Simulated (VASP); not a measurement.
Set up this calculation in VASP 6.6.1, as the native input.

| Item | Value |
| --- | --- |
| Task | single point |
| Functional | PBE |
| Potentials or basis | VASP PAW PBE potentials, release 64 (Al, O) |
| Cutoff | 600 eV |
| k mesh | 3 × 3 × 3 |
| Occupations | gaussian, width 0.1 eV |
| Spin | no spin polarisation |
| Dipole correction | no |
| Further INCAR settings | ALGO = Normal; EDIFF = 1e-06; NBANDS = 20 |

The structure of Al2O3 lies in POSCAR:

```
Al2O3
1.0
    1.5008432480      0.8665122532      5.7667137800
   -1.5008432480      0.8665122532      5.7667137800
    0.0000000000     -1.7330245065      5.7667137800
Al O
2 3
Direct
    0.8070612800      0.8070612800      0.8070612800
    0.3067396100      0.3067396100      0.3067396100
    0.9718274100      0.9718274100      0.9718274100
    0.4178758700      0.4178758700      0.4178758700
    0.1934948100      0.1934948100      0.1934948100
```

The input as run:

INCAR

```
PREC = Accurate
ENCUT = 600
EDIFF = 1E-6
ISMEAR = 0
SIGMA = 0.1
LREAL = False
LASPH = True
NELM = 120
ALGO = Normal
ISIF = 2
LWAVE = False
LCHARG = False
GGA = PE
NBANDS = 20
GGA_COMPAT = False
```

KPOINTS

```
Automatic mesh
0
Gamma
  3 3 3
```

Potentials or basis: VASP PAW PBE potentials, release 64 (Al, O).

Run with:

```sh
$ cat potpaw_PBE.64/Al/POTCAR potpaw_PBE.64/O/POTCAR > POTCAR
$ mpirun -np 1 vasp_std > vasp.out
```

Results of the run:

The pressure is 7.4 GPa, the largest force is 0.040 eV/Å and the band gap on the k mesh is 4.29 eV.

Caveat: the k points lie up to 0.81 Å⁻¹ apart.

Run time: 41 s on 1 thread of Intel(R) Xeon(R) Platinum 8375C CPU @ 2.90GHz (Ice Lake) (shared host), peak memory 0.29 GiB.
